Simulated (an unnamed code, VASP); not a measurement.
## One calculation of MgSnN, two programs

```xyz
6
Lattice="3.4018 -0.0276 -0.5676 -1.7318 2.9915 0.0021 -1.4917 -0.8633 11.3792" Properties=species:S:1:pos:R:3 pbc="T T T"
Mg    2.7333   -0.4136    2.2209
Mg   -1.4151   -0.8185    8.4785
Sn    2.1963    1.2703   -0.7633
Sn    1.4512    0.8395    4.9265
N     1.1079    0.6420    2.9088
N     0.3612    0.2095    8.5982
```

Change from the starting cell: cell x2, atoms moved at random (sigma 0.15 Å) and cell strained at random (1.5 %), then relaxed without symmetry.

Alike in both runs: functional PBE; k mesh 6 × 6 × 2; occupations gaussian, width 0.2 eV; no spin polarisation.

The unnamed code relaxed the structure, and its values are those at the end. VASP's run is a single point on that final structure, the one shown.

|  | VASP | unnamed code |
| --- | --- | --- |
| version | VASP 6.6.1 | unnamed code |
| potentials or method | VASP PAW PBE potentials, release 64 (Mg, Sn_d, N), cutoff 600 eV | scalar-relativistic, plane waves, PAW |
| valence electrons in the cell | 42 | 58 |

The unnamed code gave:

| Property | Result |
| --- | --- |
| gap on the k mesh at the Fermi level (eV) | none |
| pressure (GPa) | 0.0 |
| rms of the force components (eV/Å) | 0.002 |

Problem. Estimate VASP's values.

Solution. gap on the k mesh at the Fermi level (eV): none; pressure (GPa): -0.1; rms of the force components (eV/Å): 0.012.

A gap of «none» marks a metal or a gap that the smearing closes. With one functional, cell and mesh, what is left measures potentials, basis and numerics. VASP's potentials hold 42 valence electrons a cell and the unnamed code's 58, so a difference there can come from the potentials and not from the codes.

The k mesh is coarse, so the values compare programs but aren't converged.

Cost of the runs:

|  | unnamed code | VASP |
| --- | --- | --- |
| wall time | 6.2 min | not given |
| run on | 1 thread | 1 core |
| processor | Arm Neoverse V2 | Intel Xeon 8259CL |
| launch command | `dft run input.yaml --threads 1 --pin off --max-ram 2560MiB --backend cpu --events-out ev --progress --plain --runs-dir out` | `mpirun -np 1 vasp_std > vasp.out` |

Each run was timed once on a host shared with other jobs, which can slow it. The unnamed code's time covers its whole relaxation, of 27 steps. The unnamed code was a development build.
